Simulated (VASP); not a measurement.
**C: single point with PBEsol+D3(BJ)**

C:

```
C
1.0
     2.37669    0.00000    0.00000
    -1.18835    2.05828    0.00000
     0.00000    0.00000    6.36237
C
4
Direct
  0.00000 0.00000 0.00250
  0.00000 0.00000 0.50250
  0.33333 0.66667 0.00250
  0.66667 0.33333 0.50250
```

```
Program             : VASP 6.6.1
Task                : single point
Functional          : PBEsol
Dispersion          : D3(BJ)
Potentials or basis : VASP PAW PBE potentials, release 64 (C)
Cutoff              : 520 eV
k mesh              : 21 × 21 × 8
Occupations         : gaussian, width 0.15 eV
Spin                : no spin polarisation
```

```yaml
Pressure: 37.6 GPa
Band_gap_on_the_k_mesh: zero (bands 8 and 9 overlap by 0.05 eV)
Dispersion_energy_per_atom: -0.112 eV
```

Stress tensor (GPa, compression positive):
```
55.67  0.00  0.00
 0.00 55.67  0.00
 0.00  0.00  1.32
```

Levels at points of the mesh, in eV from the Fermi level:
```tsv
k point	band 6	band 7	band 8	band 9	band 10	band 11
(0.00, 0.00, 0.00)	-2.89	-2.86	-2.86	4.10	9.07	9.07
(0.00, 0.00, 0.50)	-2.87	-2.87	-2.87	7.21	7.21	9.10
```

Run time: 78 s on 1 thread of AMD EPYC 7R13 Processor (Zen 3), with other jobs on the host, peak memory 0.18 GiB.

Caveat: the stress differs along the axes, from 1 to 56 GPa; the PAW data sets were made with another functional, which shifts forces and pressure a little.
